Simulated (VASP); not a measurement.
Si17H4Cl2: single point with PBEsol

The system is Si17H4Cl2, a slab with vacuum.

```
CELL_PARAMETERS angstrom
7.67918 0.00000 0.00000
3.83959 6.65036 0.00000
0.00000 0.00000 17.41877
ATOMIC_POSITIONS crystal
H 0.16667 0.16667 0.05741
H 0.66667 0.16667 0.05741
H 0.16667 0.66667 0.05741
H 0.66667 0.66667 0.05741
Si 0.16667 0.16667 0.14352
Si 0.66667 0.16667 0.14352
Si 0.16667 0.66667 0.14352
Si 0.66667 0.66667 0.14352
Si 0.83540 0.33226 0.19367
Si 0.33264 0.33252 0.18905
Si 0.83267 0.83367 0.17494
Si 0.33269 0.83483 0.18907
Si 0.80992 0.34495 0.33420
Si 0.33100 0.35608 0.32514
Si 0.81816 0.84093 0.30358
Si 0.33114 0.81271 0.32519
Si 0.98766 0.98926 0.36320
Si 0.48643 0.00675 0.35030
Si 0.98746 0.52311 0.36315
Si 0.48872 0.50552 0.39436
Si 0.96203 0.76875 0.45484
Cl 0.02634 0.73596 0.57072
Cl 0.60878 0.94575 0.47225
```

```
Program             : VASP 6.6.1
Task                : single point
Functional          : PBEsol
Potentials or basis : VASP PAW PBE potentials, release 64 (H, Si, Cl)
Cutoff              : 400 eV
k mesh              : 1 × 1 × 1
Occupations         : gaussian, width 0.02 eV
Spin                : no spin polarisation
```

The largest force is 0.687 eV/Å.

Forces on the atoms (eV/Å):
```
H   -0.084  0.048 -0.227
H    0.166  0.334 -0.167
H    0.208 -0.120 -0.120
H   -0.206 -0.311 -0.167
Si  -0.072  0.041  0.682
Si   0.010  0.412  0.382
Si   0.400 -0.228  0.199
Si  -0.350 -0.218  0.384
Si   0.127 -0.071  0.015
Si   0.000 -0.022  0.057
Si  -0.014  0.008  0.070
Si   0.016  0.011  0.059
Si   0.261 -0.150  0.234
Si  -0.200 -0.270  0.058
Si  -0.177  0.104 -0.241
Si   0.135  0.310  0.054
Si  -0.299 -0.217 -0.132
Si  -0.225  0.130 -0.344
Si   0.037  0.358 -0.134
Si   0.083 -0.049  0.028
Si   0.299 -0.168 -0.399
Cl  -0.032  0.021  0.015
Cl  -0.082  0.046 -0.307
```

Levels at points of the mesh, in eV from the Fermi level:
| k point | band 39 | band 40 | band 41 | band 42 | band 43 | band 44 | band 45 | band 46 | band 47 | band 48 |
| --- | --- | --- | --- | --- | --- | --- | --- | --- | --- | --- |
| (0.00, 0.00, 0.00) | -0.78 | -0.76 | -0.53 | -0.28 | -0.14 | 0.49 | 1.04 | 1.04 | 1.24 | 1.38 |

Run time: 2.3 min on 1 thread of Intel Xeon 8481C, on a shared host, peak memory 0.61 GiB.

Caveat: the k points lie up to 0.94 Å⁻¹ apart, too coarse for converged energies, forces and pressures; there is no dipole correction, which matters where the two faces differ; the PAW data sets were made with another functional, which shifts forces and pressure a little.
